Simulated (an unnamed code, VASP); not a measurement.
**GaN in VASP and in the unnamed code**

INCAR

```
PREC = Accurate ; ENCUT = 520
EDIFF = 1E-6 ; ISMEAR = 0
SIGMA = 0.05 ; LREAL = False
LASPH = True ; NELM = 80
ALGO = Normal ; ISIF = 2
LWAVE = False ; LCHARG = True
GGA = PE ; LELF = True
LVHAR = True ; NBANDS = 36
```

KPOINTS

```
Automatic mesh
0
Gamma
  10 10 4
```

Contents of POSCAR:

```
GaN
1.0
    2.2742384928     -2.2742384928      0.0000000000
    2.2742384928      0.0000000000     -2.2742384928
    6.8227154783      3.4113577391      3.4113577391
Ga N
3 3
Direct
    0.6041500000     -0.3958500000      0.7917000000
    0.1041500000      0.1041500000      0.4583666667
    0.6041500000      0.6041500000      0.1250333333
    0.2291500000      0.2291500000      0.8750333333
    0.7291500000     -0.2708500000      0.5417000000
    0.2291500000      0.2291500000      0.2083666667
```

Input for the unnamed code:

```yaml
crystal:
  lattice:
    - [2.2742384928, -2.2742384928, 0.0]
    - [2.2742384928, 0.0, -2.2742384928]
    - [6.8227154783, 3.4113577391, 3.4113577391]
  atoms:
    - { symbol: Ga, position: [0.60415, -0.39585, 0.7917] }
    - { symbol: Ga, position: [0.10415, 0.10415, 0.4583666667] }
    - { symbol: Ga, position: [0.60415, 0.60415, 0.1250333333] }
    - { symbol: "N", position: [0.22915, 0.22915, 0.8750333333] }
    - { symbol: "N", position: [0.72915, -0.27085, 0.5417] }
    - { symbol: "N", position: [0.22915, 0.22915, 0.2083666667] }
basis:
  ecutwfc: 420
kpoints:
  mp_grid: { grid: [10, 10, 4] }
hamiltonian:
  xc: pbe
scf:
  occupations: { method: gaussian, width: 0.05 }
output:
  forces: true
  stress: true
  eigenvalues: true
  write_density: true
  write_potential: true
  elf: true
  volumetric_format: npy
```

Alike in both runs: task single point; functional PBE; k mesh 10 × 10 × 4; occupations gaussian, width 0.05 eV; no spin polarisation.

|  | VASP | unnamed code |
| --- | --- | --- |
| version | VASP 6.6.1 | unnamed code |
| potentials or method | VASP PAW PBE potentials, release 64 (Ga_d, N), cutoff 520 eV | scalar-relativistic, plane waves, PAW |
| valence electrons in the cell | 54 | 54 |

The unnamed code gave:

| Property | Result |
| --- | --- |
| gap on the k mesh at the Fermi level (eV) | 0.63 |
| least direct gap on the mesh (eV) | 0.63 |
| pressure (GPa) | -1.3 |
| traceless stress, the component that is largest in VASP (GPa) | 7.47 |
| rms of the force components (eV/Å) | 0.232 |

**Question.** Which values does VASP return?

**Answer.** gap on the k mesh at the Fermi level (eV): 0.64; least direct gap on the mesh (eV): 0.64; pressure (GPa): -1.3; traceless stress, the component that is largest in VASP (GPa): 7.48; rms of the force components (eV/Å): 0.232.

Atom by atom the forces differ by 0.002 eV/Å (rms over components).

Cost of the runs:

- unnamed code: 13 s of wall time on 2 threads of an Arm Neoverse V2, started by `dft run input.yaml --threads 2 --pin off --max-ram 5120MiB --backend cpu --events-out ev --progress --plain --runs-dir out`.

Each run was timed once on a shared host, so it is rough. A run may also have computed things that aren't shown. The unnamed code was a development build. These times show the scale of the cost.
